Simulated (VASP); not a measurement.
# WS2 (P6_3/mmc) in VASP: single point with r2SCAN

Aim: the single point of WS2 with r2SCAN.

All numbers are computed with VASP 6.6.1; they aren't measurements. Logs are shortened: lines on timing, memory, paths and dates and some standing lists are left out, and cuts for length are marked.

## 1. The cell of the first run

It takes space group P6_3/mmc (No. 194, hexagonal). The conventional cell has a = 3.180 Å, b = 3.180 Å, c = 12.500 Å, α = 90.00°, β = 90.00°, γ = 120.00°. Within 3.2 Å of W (site symmetry -6m2) lie 6 S at 2.41 Å and 6 W at 3.18 Å. S (site symmetry 3m) has 3 W at 2.41 Å and 7 S at 3.11 to 3.18 Å within 3.2 Å.

## 2. Single point, r2SCAN

Input file POSCAR:

```
WS2
1.0
    3.1800000000      0.0000000000      0.0000000000
   -1.5900000000      2.7539607840      0.0000000000
    0.0000000000      0.0000000000     12.5000000000
W S
2 4
Direct
    0.3333333333      0.6666666667      0.2500000000
    0.6666666667      0.3333333333      0.7500000000
    0.3333333333      0.6666666667      0.6254356969
    0.6666666667      0.3333333333      0.1254356969
    0.3333333333      0.6666666667      0.8745643031
    0.6666666667      0.3333333333      0.3745643031
```

Input file INCAR.step1:

```
PREC = Accurate
ENCUT = 550
ISMEAR = 0
SIGMA = 0.01
LREAL = F
LASPH = T
NELM = 120
NBANDS = 35
GGA = PE
ALGO = Normal
EDIFF = 1E-5
LWAVE = T
LCHARG = F
GGA_COMPAT = F
```

Input file INCAR.step2:

```
PREC = Accurate
ENCUT = 550
EDIFF = 1E-6
ISMEAR = 0
SIGMA = 0.01
LREAL = F
LASPH = T
NELM = 120
ALGO = Normal
ISIF = 2
LWAVE = F
LCHARG = T
METAGGA = R2SCAN
LMIXTAU = T
LELF = T
LVHAR = T
NBANDS = 35
ISTART = 1
GGA_COMPAT = F
```

Input file KPOINTS:

```
Automatic mesh
0
Gamma
  10 10 3
```

Potentials or basis: VASP PAW PBE potentials, release 64 (W_sv, S).

Started as:

```
$ cat potpaw_PBE.64/W_sv/POTCAR potpaw_PBE.64/S/POTCAR > POTCAR
$ cp INCAR.step1 INCAR
$ mpirun -np 1 vasp_std > vasp.out
$ cp INCAR.step2 INCAR
$ mpirun -np 1 vasp_std > vasp.out
```

OUTCAR:

```text
PREC = Accurate
   ENCUT = 550
   EDIFF = 1E-6
   ISMEAR = 0
   LREAL = F
   LASPH = T
   NELM = 120
   ISIF = 2
   METAGGA = R2SCAN
   ISTART = 1

 ion  position               nearest neighbor table
   1  0.333  0.667  0.250-   4 2.41   6 2.41   4 2.41   6 2.41   4 2.41   6 2.41
   2  0.667  0.333  0.750-   3 2.41   5 2.41   3 2.41   5 2.41   3 2.41   5 2.41
   3  0.333  0.667  0.625-   2 2.41   2 2.41   2 2.41
   4  0.667  0.333  0.125-   1 2.41   1 2.41   1 2.41
   5  0.333  0.667  0.875-   2 2.41   2 2.41   2 2.41
   6  0.667  0.333  0.375-   1 2.41   1 2.41   1 2.41

  LATTYP: Found a hexagonal cell.
 ALAT       =     3.1800000000
 C/A-ratio  =     3.9308176101

  Lattice vectors:

 A1 = (   3.1800000000,   0.0000000000,   0.0000000000)
 A2 = (  -1.5900000000,   2.7539607840,   0.0000000000)
 A3 = (   0.0000000000,   0.0000000000,  12.5000000000)

Analysis of symmetry for initial positions (statically):
=====================================================================
 Subroutine PRICEL returns:
 Original cell was already a primitive cell.

 Routine SETGRP: Setting up the symmetry group for a
 hexagonal supercell.

 Subroutine GETGRP returns: Found 24 space group operations
 (whereof 12 operations were pure point group operations)
 out of a pool of 24 trial point group operations.

The static configuration has the point symmetry D_3d.
 The point group associated with its full space group is D_6h.

Analysis of symmetry for dynamics (positions and initial velocities):
=====================================================================
 Subroutine PRICEL returns:
 Original cell was already a primitive cell.

 Routine SETGRP: Setting up the symmetry group for a
 hexagonal supercell.

 Subroutine GETGRP returns: Found 24 space group operations
 (whereof 12 operations were pure point group operations)
 out of a pool of 24 trial point group operations.

The dynamic configuration has the point symmetry D_3d.
 The point group associated with its full space group is D_6h.

 Subroutine INISYM returns: Found 24 space group operations
 (whereof 12 operations are pure point group operations),
 and found     1 'primitive' translations

----------------------------------------------------------------------------------------

                                     Primitive cell
[... 93 lines left out ...]
   ISPIN  =      1    spin polarized calculation?
   LNONCOLLINEAR =      F non collinear calculations
   LSORBIT =      F    spin-orbit coupling
   LASPH  =      T    aspherical Exc in radial PAW
   ENCUT  =  550.0 eV  40.42 Ry    6.36 a.u.   6.08  6.08 23.90*2*pi/ulx,y,z
   NELM   =    120;   NELMIN=  2; NELMDL=  0     # of ELM steps
   EDIFF  = 0.1E-05   stopping-criterion for ELM
   LREAL  =      F    real-space projection
   EDIFFG = 0.1E-04   stopping-criterion for IOM
   NSW    =      0    number of steps for IOM
   IBRION =     -1    ionic relax: 0-MD 1-quasi-New 2-CG
   NFREE  =      0    steps in history (QN), initial steepest desc. (CG)
   ISIF   =      2    stress and relaxation
   ISYM   =      2    0-nonsym 1-usesym 2-fastsym
   POTIM  = 0.5000    time-step for ionic-motion
   TEBEG  =    0.0;   TEEND  =   0.0 temperature during run
   PSTRESS=    0.0 pullay stress
   NELECT =      52.0000    total number of electrons
   NUPDOWN=      -1.0000    fix difference up-down
   EMIN   =  10.00;   EMAX   =-10.00  energy-range for DOS
   EFERMI =   0.00;   METHOD = LEGACY
   ISMEAR =     0;   SIGMA  =   0.01  broadening in eV -4-tet -1-fermi 0-gaus
   EFERMI_NEDOS =   21; number of points for ismear=-14 and -15
   IALGO  =     38    algorithm
   IMIX   =      4    mixing-type and parameters
     AMIX     =   0.40;   BMIX     =  1.00
     AMIX_MAG =   1.60;   BMIX_MAG =  1.00
  volume/ion in A,a.u.               =      18.24       123.12
  Fermi-wavevector in a.u.,A,eV,Ry     =   1.277353  2.413847 22.199688  1.631631
  Thomas-Fermi vector in A             =   2.409958
   LORBIT       =      0    0 simple, 1 ext, 2 COOP (PROOUT), +10 PAW based schemes
   METAGGA = R2SCAN    functional components
   LHFCALC =     F    Hartree Fock is set to
   AEXX    =    0.0000 exact exchange contribution
   IVDW    =     0    specifies the selected vdW correction
   LEPSILON=     F    determine dielectric tensor
   LRPA    =     F    only Hartree local field effects (RPA)
 non-spin polarized calculation
 Gauss-broadening in eV      SIGMA  =   0.01
  energy-cutoff  :      550.00
  volume of cell :      109.47
 maximum number of plane-waves:      3246
   NGX = 13   NGY = 13   NGZ = 47

 number of electron      52.0000006 magnetization

 Free energy of the ion-electron system (eV)
  ---------------------------------------------------
  ext. energy  EPLUGINS =         0.00000000
  ---------------------------------------------------
  free energy    TOTEN  =      -140.14748779 eV

  energy without entropy =     -140.14748779  energy(sigma->0) =     -140.14748779

 E-fermi :   7.1916     XC(G=0): -11.4744

 val. band max:        7.0095529252   @ k =   0.0000   0.0000   0.0000
 cond. band min:       8.2526203031   @ k =   0.2000   0.2000   0.0000
 fundamental gap:      1.2430673779
 Fermi energy:         7.1915976423

 k-point     1 :       0.0000    0.0000    0.0000
  band No.  band energies     occupation
      1     -69.6246      2.00000
      2     -69.6245      2.00000
      3     -33.2154      2.00000
      4     -33.2153      2.00000
      5     -33.0606      2.00000
      6     -33.0606      2.00000
[... 901 lines left out ...]
     34      11.3293      0.00000
     35      12.3008      0.00000

 [... further k-points ...]
[... 5 lines left out ...]
  --------------------------------------------------------------------------------------
  -------------------------------------------------------------------------------------
  Total        0.4735432      0.4735432      1.0909749      0.0000000     -0.0000000      0.0000000
  in kB        6.9306713      6.9306713     15.9672629      0.0000000     -0.0000000      0.0000000
  external PRESSURE =       9.9428685 kB  Pullay stress =       0.0000000 kB

 VOLUME and BASIS-vectors are now :
 -----------------------------------------------------------------------------
  energy-cutoff  :      550.00
  volume of cell :      109.47
      direct lattice vectors                 reciprocal lattice vectors
     3.180000000  0.000000000  0.000000000     0.314465409  0.181556688  0.000000000
    -1.590000000  2.753960784  0.000000000     0.000000000  0.363113377  0.000000000
     0.000000000  0.000000000 12.500000000     0.000000000  0.000000000  0.080000000

 POSITION                                       TOTAL-FORCE (eV/Angst)
 -----------------------------------------------------------------------------------
     -0.00000      1.83597      3.12500        -0.000000      0.000000      0.000000
      1.59000      0.91799      9.37500         0.000000     -0.000000      0.000000
     -0.00000      1.83597      7.81795        -0.000000      0.000000     -0.021893
      1.59000      0.91799      1.56795         0.000000      0.000000     -0.021893
     -0.00000      1.83597     10.93205         0.000000     -0.000000      0.021893
      1.59000      0.91799      4.68205         0.000000     -0.000000      0.021893
 -----------------------------------------------------------------------------------
    total drift:                               -0.000000      0.000000     -0.000000

  FREE ENERGIE OF THE ION-ELECTRON SYSTEM (eV)
  ---------------------------------------------------
  free  energy   TOTEN  =      -140.1474877949 eV

  energy  without entropy=     -140.1474877949  energy(sigma->0) =     -140.14748779
```

OUTCAR.step1:

```text
PREC = Accurate
   ENCUT = 550
   ISMEAR = 0
   LREAL = F
[... 1151 lines left out ...]
     -0.00000      1.83597      7.81795         0.000000     -0.000000     -0.244495
      1.59000      0.91799      1.56795        -0.000000     -0.000000     -0.244495
     -0.00000      1.83597     10.93205         0.000000      0.000000      0.244495
      1.59000      0.91799      4.68205        -0.000000      0.000000      0.244495
 -----------------------------------------------------------------------------------
    total drift:                               -0.000000      0.000000     -0.000000

  FREE ENERGIE OF THE ION-ELECTRON SYSTEM (eV)
  ---------------------------------------------------
  free  energy   TOTEN  =       -47.2777950563 eV

  energy  without entropy=      -47.2777950563  energy(sigma->0) =      -47.27779506
```

OSZICAR.step1:

```text
N       E                     dE             d eps       ncg     rms          rms(c)
DAV:   1     0.524202504735E+03    0.52420E+03   -0.29031E+04  2152   0.154E+03
DAV:   2    -0.163776971206E+02   -0.54058E+03   -0.52145E+03  2261   0.417E+02
DAV:   3    -0.492149471905E+02   -0.32837E+02   -0.32294E+02  2474   0.979E+01
DAV:   4    -0.500037930383E+02   -0.78885E+00   -0.78530E+00  2370   0.157E+01
DAV:   5    -0.500206615437E+02   -0.16869E-01   -0.16852E-01  2394   0.244E+00    0.378E+01
DAV:   6    -0.476301960791E+02    0.23905E+01   -0.85412E+00  2242   0.195E+01    0.163E+01
DAV:   7    -0.474070292819E+02    0.22317E+00   -0.24964E+00  2128   0.826E+00    0.671E+00
DAV:   8    -0.472779131224E+02    0.12912E+00   -0.37203E-01  2213   0.418E+00    0.206E+00
DAV:   9    -0.472802010007E+02   -0.22879E-02   -0.46621E-02  2389   0.112E+00    0.110E+00
DAV:  10    -0.472782462629E+02    0.19547E-02   -0.23705E-02  2356   0.977E-01    0.359E-01
DAV:  11    -0.472777773960E+02    0.46887E-03   -0.41251E-03  2153   0.385E-01    0.175E-01
DAV:  12    -0.472777631803E+02    0.14216E-04   -0.17300E-04  2197   0.753E-02    0.676E-02
DAV:  13    -0.472777922674E+02   -0.29087E-04   -0.29671E-05  1921   0.314E-02    0.533E-02
DAV:  14    -0.472777950563E+02   -0.27889E-05   -0.20305E-05  1706   0.283E-02
   1 F= -.47277795E+02 E0= -.47277795E+02  d E =-.252018-168
```

Wall time 10 min (1 thread of Intel Xeon 8481C, shared host); peak memory 0.29 GiB.

What came out:

| Quantity | Value |
| --- | --- |
| Free energy | -140.1475 eV |
| Pressure | 1.0 GPa |
| Largest force | 0.022 eV/Å |
| Band gap on the k mesh | 1.24 eV (least direct gap 2.21 eV) |

Forces on the atoms (eV/Å):
```
W    0.000  0.000  0.000
W    0.000  0.000  0.000
S    0.000  0.000 -0.022
S    0.000  0.000 -0.022
S    0.000  0.000  0.022
S    0.000  0.000  0.022
```

Levels at points of the mesh, in eV from the valence-band top:
```tsv
k point	band 22	band 23	band 24	band 25	band 26	band 27	band 28	band 29	band 30	band 31
(0.00, 0.00, 0.00)	-2.45	-2.45	-1.72	-1.11	0.00	2.39	2.39	2.40	2.40	2.48
(0.50, 0.00, 0.00)	-2.89	-2.20	-2.04	-1.77	-1.60	2.31	2.35	2.68	2.89	3.43
```

Caveat: the PAW data sets were made with another functional, which shifts forces and pressure a little; spin-orbit coupling is left out, which moves the levels of the heavy elements.
